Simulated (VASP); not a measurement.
# LiOs12 (a cell with a defect) in VASP: relaxation of the atoms with PBEsol

Aim: the relaxation of the atoms of LiOs12 (a cell with a defect) with PBEsol.

All numbers are computed with VASP 6.6.1; they aren't measurements. Logs are shortened: lines on timing, memory, paths and dates and some standing lists are left out, and cuts for length are marked.

## Step 1: The cell of the first run

The cell holds a defect, 13 atoms: a = 5.480 Å, b = 8.220 Å, c = 4.326 Å, α = 90.00°, β = 90.00°, γ = 120.00°.

## Step 2: Relaxation of the atoms, PBEsol

Input file INCAR:

```
SYSTEM = LiOs12
PREC = Accurate
ENCUT = 520
EDIFF = 1E-6
ISMEAR = -1
SIGMA = 0.05
LREAL = .FALSE.
LASPH = .TRUE.
NELM = 80
ALGO = Normal
ISIF = 2
LWAVE = .FALSE.
LCHARG = .FALSE.
GGA = PS
IBRION = 2
NSW = 45
EDIFFG = -0.08
```

Input file KPOINTS:

```
regular mesh
0
G
  2 2 3
  0 0 0
```

Input file POSCAR:

```
LiOs12
1.0
    5.4800000000      0.0000000000      0.0000000000
   -4.1100000000      7.1187290000      0.0000000000
    0.0000000000      0.0000000000      4.3264600000
Os Li
12 1
Direct
    0.0000000000      0.0000000000      0.0000000000
    0.1666667000      0.2222222000      0.5000000000
    0.0000000000      0.3333333000      0.0000000000
    0.1666667000      0.5555556000      0.5000000000
    0.0000000000      0.6666667000      0.0000000000
    0.1666667000      0.8888889000      0.5000000000
    0.5000000000      0.0000000000      0.0000000000
    0.6666667000      0.2222222000      0.5000000000
    0.5000000000      0.3333333000      0.0000000000
    0.6666667000      0.5555556000      0.5000000000
    0.5000000000      0.6666667000      0.0000000000
    0.6666667000      0.8888889000      0.5000000000
    0.3317371000      0.4453326000      0.2443381000
```

Potentials or basis: VASP PAW PBE potentials, release 64 (Os, Li_sv).

On the command line:

```bash
$ cat potpaw_PBE.64/Os/POTCAR potpaw_PBE.64/Li_sv/POTCAR > POTCAR
$ mpirun -np 1 vasp_std > vasp.out
```

OUTCAR:

```text
SYSTEM = LiOs12
   PREC = Accurate
   ENCUT = 520
   EDIFF = 1E-6
   ISMEAR = -1
   LREAL = .FALSE.
   LASPH = .TRUE.
   NELM = 80
   ISIF = 2
   GGA = PS
   IBRION = 2
   NSW = 45
   EDIFFG = -0.08

 ion  position               nearest neighbor table
   1  0.000  0.000  0.000-  12 2.68  12 2.68   2 2.68   2 2.68   6 2.68   6 2.68   5 2.74   3 2.74
                             9 2.74  11 2.74   7 2.74   7 2.74
   2  0.167  0.222  0.500-  13 1.94   9 2.68   9 2.68   1 2.68   1 2.68   3 2.68   3 2.68   6 2.74
                            12 2.74   8 2.74   8 2.74  10 2.74   4 2.74
   3  0.000  0.333  0.000-  13 1.90   8 2.68   8 2.68   2 2.68   2 2.68   4 2.68   4 2.68   1 2.74
                             7 2.74   9 2.74   9 2.74  11 2.74   5 2.74
   4  0.167  0.556  0.500-  13 1.92  11 2.68  11 2.68   5 2.68   5 2.68   3 2.68   3 2.68   6 2.74
                            12 2.74  10 2.74  10 2.74   8 2.74   2 2.74
   5  0.000  0.667  0.000-  10 2.68  10 2.68   6 2.68   6 2.68   4 2.68   4 2.68   1 2.74   7 2.74
                            11 2.74  11 2.74   9 2.74   3 2.74
   6  0.167  0.889  0.500-   7 2.68   7 2.68   5 2.68   5 2.68   1 2.68   1 2.68   4 2.74   2 2.74
                             8 2.74  10 2.74  12 2.74  12 2.74
   7  0.500  0.000  0.000-   6 2.68   6 2.68   8 2.68   8 2.68  12 2.68  12 2.68   9 2.74  11 2.74
                             3 2.74   5 2.74   1 2.74   1 2.74
   8  0.667  0.222  0.500-   3 2.68   3 2.68   7 2.68   7 2.68   9 2.68   9 2.68  12 2.74   6 2.74
                             2 2.74   2 2.74   4 2.74  10 2.74
   9  0.500  0.333  0.000-  13 1.91   2 2.68   2 2.68   8 2.68   8 2.68  10 2.68  10 2.68   7 2.74
                             1 2.74   3 2.74   3 2.74   5 2.74  11 2.74
  10  0.667  0.556  0.500-  13 1.94   5 2.68   5 2.68  11 2.68  11 2.68   9 2.68   9 2.68  12 2.74
                             6 2.74   4 2.74   4 2.74   2 2.74   8 2.74
  11  0.500  0.667  0.000-  13 1.90   4 2.68   4 2.68  12 2.68  12 2.68  10 2.68  10 2.68   7 2.74
                             1 2.74   5 2.74   5 2.74   3 2.74   9 2.74
  12  0.667  0.889  0.500-   1 2.68   1 2.68  11 2.68  11 2.68   7 2.68   7 2.68   8 2.74  10 2.74
                             2 2.74   4 2.74   6 2.74   6 2.74
  13  0.332  0.445  0.244-   3 1.90  11 1.90   9 1.91   4 1.92   2 1.94  10 1.94

  LATTYP: Found a simple monoclinic cell.
 ALAT       =     5.4800000000
 B/A-ratio  =     0.7895000000
 C/A-ratio  =     1.3228756879
 COS(beta)  =    -0.1889822319

  Lattice vectors:

 A1 = (   5.4800000000,   0.0000000000,   0.0000000000)
 A2 = (   0.0000000000,   0.0000000000,   4.3264600000)
 A3 = (  -1.3700000000,  -7.1187290000,   0.0000000000)

Analysis of symmetry for initial positions (statically):
=====================================================================
 Subroutine PRICEL returns:
 Original cell was already a primitive cell.

 Routine SETGRP: Setting up the symmetry group for a
 simple monoclinic supercell.

 Subroutine GETGRP returns: Found  1 space group operations
[... 120 lines left out ...]
   ENCUT  =  520.0 eV  38.22 Ry    6.18 a.u.  10.19 15.28  8.04*2*pi/ulx,y,z
   NELM   =     80;   NELMIN=  2; NELMDL= -5     # of ELM steps
   EDIFF  = 0.1E-05   stopping-criterion for ELM
   LREAL  =      F    real-space projection
   EDIFFG = -.8E-01   stopping-criterion for IOM
   NSW    =     45    number of steps for IOM
   IBRION =      2    ionic relax: 0-MD 1-quasi-New 2-CG
   NFREE  =      1    steps in history (QN), initial steepest desc. (CG)
   ISIF   =      2    stress and relaxation
   ISYM   =      2    0-nonsym 1-usesym 2-fastsym
   POTIM  = 0.5000    time-step for ionic-motion
   TEBEG  =    0.0;   TEEND  =   0.0 temperature during run
   PSTRESS=    0.0 pullay stress
   NELECT =      99.0000    total number of electrons
   NUPDOWN=      -1.0000    fix difference up-down
   EMIN   =  10.00;   EMAX   =-10.00  energy-range for DOS
   EFERMI =   0.00;   METHOD = LEGACY
   ISMEAR =    -1;   SIGMA  =   0.05  broadening in eV -4-tet -1-fermi 0-gaus
   EFERMI_NEDOS =   21; number of points for ismear=-14 and -15
   IALGO  =     38    algorithm
   IMIX   =      4    mixing-type and parameters
     AMIX     =   0.40;   BMIX     =  1.00
     AMIX_MAG =   1.60;   BMIX_MAG =  1.00
  volume/ion in A,a.u.               =      12.98        87.61
  Fermi-wavevector in a.u.,A,eV,Ry     =   1.370402  2.589684 25.551765  1.878002
  Thomas-Fermi vector in A             =   2.496191
   LORBIT       =      0    0 simple, 1 ext, 2 COOP (PROOUT), +10 PAW based schemes
   GGA     = PS    functional components
   LHFCALC =     F    Hartree Fock is set to
   AEXX    =    0.0000 exact exchange contribution
   IVDW    =     0    specifies the selected vdW correction
   LEPSILON=     F    determine dielectric tensor
   LRPA    =     F    only Hartree local field effects (RPA)
 conjugate gradient relaxation of ions
 non-spin polarized calculation
  energy-cutoff  :      520.00
  volume of cell :      168.78
 maximum number of plane-waves:      4560
 NGX is ok and might be reduce to    42

--------------------------------------- Ionic step        1  -------------------------------------------

 number of electron      98.9999995 magnetization

 Free energy of the ion-electron system (eV)
  ---------------------------------------------------
  ext. energy  EPLUGINS =         0.00000000
  ---------------------------------------------------
  free energy    TOTEN  =      -140.68098023 eV

  energy without entropy =     -140.61136573  energy(sigma->0) =     -140.64617298

------------------------ aborting loop because EDIFF is reached ----------------------------------------

  FORCE on cell =-STRESS in cart. coord.  units (eV):
  Direction    XX          YY          ZZ          XY          YZ          ZX
  --------------------------------------------------------------------------------------
  -------------------------------------------------------------------------------------
  Total       16.4503884     21.6870053     15.4565065     -1.0776811      0.1175058      0.1844173
  in kB      156.1604415    205.8706595    146.7257073    -10.2302241      1.1154606      1.7506389
  external PRESSURE =     169.5856028 kB  Pullay stress =       0.0000000 kB
[... 316 lines left out ...]
--------------------------------------- Ionic step        8  -------------------------------------------

 number of electron      99.0000005 magnetization

 Free energy of the ion-electron system (eV)
  ---------------------------------------------------
  ext. energy  EPLUGINS =         0.00000000
  ---------------------------------------------------
  free energy    TOTEN  =      -142.98560671 eV

  energy without entropy =     -142.91063813  energy(sigma->0) =     -142.94812242

 E-fermi :   9.6502     XC(G=0): -14.1917

 val. band max:        9.6123338842   @ k =   0.5000   0.5000   0.3333
 cond. band min:       9.6615486258   @ k =   0.0000   0.0000   0.0000
 fundamental gap:      0.0492147416
 Fermi energy:         9.6501660053

 k-point     1 :       0.0000    0.0000    0.0000
  band No.  band energies     occupation
      1     -35.1442      2.00000
      2      -1.4037      2.00000
      3       1.5256      2.00000
      4       1.6638      2.00000
      5       1.8294      2.00000
      6       2.1931      2.00000
[... 525 lines left out ...]
  FREE ENERGIE OF THE ION-ELECTRON SYSTEM (eV)
  ---------------------------------------------------
  free  energy   TOTEN  =      -142.9856067113 eV

  energy  without entropy=     -142.9106381296  energy(sigma->0) =     -142.94812242

 reached required accuracy - stopping structural energy minimisation
```

OSZICAR:

```text
N       E                     dE             d eps       ncg     rms          rms(c)
DAV:   1     0.866837051400E+03    0.86684E+03   -0.45911E+04   960   0.166E+03
DAV:   2    -0.407839469873E+02   -0.90762E+03   -0.87843E+03   944   0.590E+02
DAV:   3    -0.142585581708E+03   -0.10180E+03   -0.96569E+02  1498   0.127E+02
DAV:   4    -0.151810330200E+03   -0.92247E+01   -0.89675E+01  1520   0.407E+01
[... 95 lines left out ...]
DAV:   3    -0.142985648827E+03    0.23631E-04   -0.19396E-04  1512   0.755E-02    0.936E-02
DAV:   4    -0.142985639324E+03    0.95034E-05   -0.47722E-05  1592   0.418E-02    0.840E-02
DAV:   5    -0.142985616462E+03    0.22862E-04   -0.12211E-04  1528   0.554E-02    0.299E-02
DAV:   6    -0.142985606958E+03    0.95034E-05   -0.63203E-05  1608   0.443E-02    0.115E-02
DAV:   7    -0.142985606711E+03    0.24720E-06   -0.46433E-06   968   0.135E-02
   8 F= -.14298561E+03 E0= -.14294812E+03  d E =-.106913E-02
```

Run time: 23 min. Hardware: 1 thread of Intel Xeon (Emerald Rapids), shared host; peak memory 0.31 GiB.

What came out:

| Property | Result |
| --- | --- |
| Free energy | -142.9856 eV |
| Energy gained by relaxing | 177.3 meV/atom |
| Ionic steps | 8 |
| Largest force after relaxing | 0.034 eV/Å |
| Band gap on the k mesh | zero (an odd number of electrons rules out a gap without spin polarisation) |

Forces on the atoms (eV/Å):
```
Os  -0.011 -0.008 -0.001
Os  -0.010 -0.012 -0.019
Os   0.001 -0.002 -0.001
Os   0.031  0.013  0.007
Os   0.010 -0.004  0.023
Os  -0.014  0.001 -0.011
Os   0.012  0.005  0.001
Os  -0.005  0.018 -0.024
Os  -0.022 -0.009 -0.016
Os  -0.006  0.009 -0.004
Os   0.004 -0.019  0.018
Os   0.001  0.007 -0.002
Li   0.009  0.002  0.028
```

Step by step:
| step | energy change (eV) | largest force (eV/Å) | pressure (GPa) |
| --- | --- | --- | --- |
| 1 | 0.0000 | 5.5818 | 16.96 |
| 2 | -0.9626 | 4.8738 | 27.75 |
| 3 | -2.0635 | 1.3677 | 17.82 |
| 4 | -2.2941 | 0.3432 | 18.44 |
| 5 | -2.2946 | 0.3502 | 18.49 |
| 6 | -2.3025 | 0.1679 | 19.03 |
| 7 | -2.3036 | 0.1132 | 18.89 |
| 8 | -2.3046 | 0.0342 | 18.84 |

Final structure:
```yaml
crystal:
  lattice:
    - [5.48000, 0.00000, 0.00000]
    - [-4.11000, 7.11873, 0.00000]
    - [0.00000, 0.00000, 4.32646]
  atoms:
    - { symbol: Os, position: [0.99935, 0.99997, 0.01223] }
    - { symbol: Os, position: [0.15309, 0.20418, 0.52466] }
    - { symbol: Os, position: [0.97534, 0.32373, 0.97455] }
    - { symbol: Os, position: [0.15445, 0.56264, 0.52427] }
    - { symbol: Os, position: [0.00491, 0.67261, 0.01251] }
    - { symbol: Os, position: [0.16626, 0.88967, 0.48940] }
    - { symbol: Os, position: [0.49998, 0.99915, 0.01013] }
    - { symbol: Os, position: [0.66119, 0.21612, 0.48699] }
    - { symbol: Os, position: [0.51203, 0.32628, 0.97561] }
    - { symbol: Os, position: [0.69026, 0.56468, 0.52434] }
    - { symbol: Os, position: [0.51444, 0.68557, 0.97425] }
    - { symbol: Os, position: [0.66759, 0.88925, 0.48691] }
    - { symbol: Li, position: [0.33284, 0.44480, 0.24848] }
```

Levels at points of the mesh, in eV from the Fermi level:
```csv
k point,band 47,band 48,band 49,band 50,band 51,band 52
"(0.00, 0.00, 0.00)",0.01,0.09,0.29,0.35,0.63,0.87
"(0.50, 0.00, 0.00)",-0.95,-0.85,-0.56,-0.27,-0.12,-0.07
"(0.00, 0.50, 0.00)",-1.40,-1.27,-0.96,0.54,0.79,1.59
"(0.50, 0.50, 0.00)",-1.27,-0.99,-0.40,-0.30,-0.29,0.32
```

Caveat: the k points lie up to 0.58 Å⁻¹ apart, too coarse for converged energies and pressures of a metal; the cutoff is under 1.25 times the usual one of these potentials, so pressure, stress and relaxed cells hold a basis-set (Pulay) error; the PAW data sets were made with another functional, which shifts forces and pressure a little; spin-orbit coupling is left out, which moves the levels of the heavy elements; the relaxation stopped at a loose force limit of 0.08 eV/Å, so its end isn't a converged minimum.

The gap in the log of VASP goes by the Fermi energy; the results here count the filled bands.